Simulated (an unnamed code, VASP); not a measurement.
# One calculation of YCo2B2, two programs

Contents of INCAR:

```
SYSTEM = YCo2B2
PREC     = Accurate       ! precision mode
ENCUT    = 520            ! plane-wave cutoff, eV
EDIFF    = 1E-7           ! SCF threshold, eV
ISMEAR   = -1             ! smearing method
SIGMA    = 0.1086         ! smearing width, eV
LREAL    = .FALSE.        ! projectors in reciprocal space
LASPH    = .TRUE.         ! aspherical terms in the spheres
NELM     = 150            ! most SCF steps
ALGO     = Normal         ! electronic algorithm
ISIF     = 2              ! what is computed and relaxed
LWAVE    = .FALSE.        ! write WAVECAR
LCHARG   = .TRUE.         ! write CHGCAR
MAGMOM   = 0 0 0 0 0 0 0 0 0 0 0 0 0 0 0 ! initial moments
LORBIT   = 11             ! projections on sites
LSORBIT  = .TRUE.         ! spin-orbit coupling
GGA_COMPAT= .FALSE.      
LORBMOM  = .TRUE.       
LMAXMIX  = 4              ! l up to which the mixer works
GGA      = CA             ! functional
LVHAR    = .TRUE.       
NBANDS   = 50             ! bands
```

KPOINTS

```
Automatic mesh
0
G
  7 7 7
  0 0 0
```

File POSCAR:

```
YCo2B2
1.0
   -1.8013437000      1.8013437000      4.7169623200
    1.8013437000     -1.8013437000      4.7169623200
    1.8013437000      1.8013437000     -4.7169623200
Co B Y
2 2 1
Direct
    0.7500000000      0.2500000000      0.5000000000
    0.2500000000      0.7500000000      0.5000000000
    0.3780000000      0.3780000000      0.0000000000
    0.6220000000      0.6220000000      0.0000000000
    0.0000000000      0.0000000000      0.0000000000
```

Input for the unnamed code:

```yaml
crystal:
  lattice:
    - [-1.8013437, 1.8013437, 4.71696232]
    - [1.8013437, -1.8013437, 4.71696232]
    - [1.8013437, 1.8013437, -4.71696232]
  atoms:
    - { symbol: Co, position: [0.75, 0.25, 0.5] }
    - { symbol: Co, position: [0.25, 0.75, 0.5] }
    - { symbol: B, position: [0.378, 0.378, 0.0] }
    - { symbol: B, position: [0.622, 0.622, 0.0] }
    - { symbol: "Y", position: [0.0, 0.0, 0.0] }
  symmetry: { tolerance: 0.0003 }
kpoints:
  mp_grid: { grid: [7, 7, 7], shift: [0, 0, 0] }
magnetization:
  noncollinear: true
  spin_orbit: true
scf:
  occupations: { method: fermi_dirac, width: 0.1086 }
hamiltonian:
  pseudopotentials: { kind: paw_fr }
  xc: lda
basis:
  ecutwfc: 420
output:
  forces: true
  stress: true
  eigenvalues: true
accuracy: medium
```

Alike in both runs: task single point; functional LDA; k mesh 7 × 7 × 7; occupations fermi-dirac, width 0.1086 eV; non-collinear spin, spin-orbit coupling.

|  | VASP | unnamed code |
| --- | --- | --- |
| version | VASP 6.6.1 | unnamed code |
| potentials or method | VASP PAW LDA potentials, release 64 (Co, B, Y_sv) | PAW plane waves |
| plane-wave cutoff (eV) | 520 | 420 |
| valence electrons in the cell | 35 | 51 |

VASP gave:

* pressure (GPa): -23.6
* traceless stress, the component that is largest in VASP (GPa): -2.78
* rms of the force components (eV/Å): 0.592

**Question.** Which values does the unnamed code return?

**Answer.** Pressure (GPa): -23.7; traceless stress, the component that is largest in VASP (GPa): -2.68; rms of the force components (eV/Å): 0.601.

LDA's correlation is that of Perdew and Zunger in VASP and of Perdew and Wang (1992) in the unnamed code. Atom by atom the forces differ by 0.009 eV/Å (rms over components). VASP's potentials hold 35 valence electrons a cell and the unnamed code's 51, so a difference there can come from the potentials and not from the codes.

Time and hardware:

- unnamed code: 26 s of wall time on 1 thread of an Arm Neoverse V2, started by `dft run input.yaml --threads 1 --pin off --max-ram 2560MiB --backend cpu --events-out ev --progress --plain --runs-dir out`.

Each run was timed once on a shared host, so it is rough. A time includes anything else that the run computed. The unnamed code was a development build. These times show the scale of the cost.
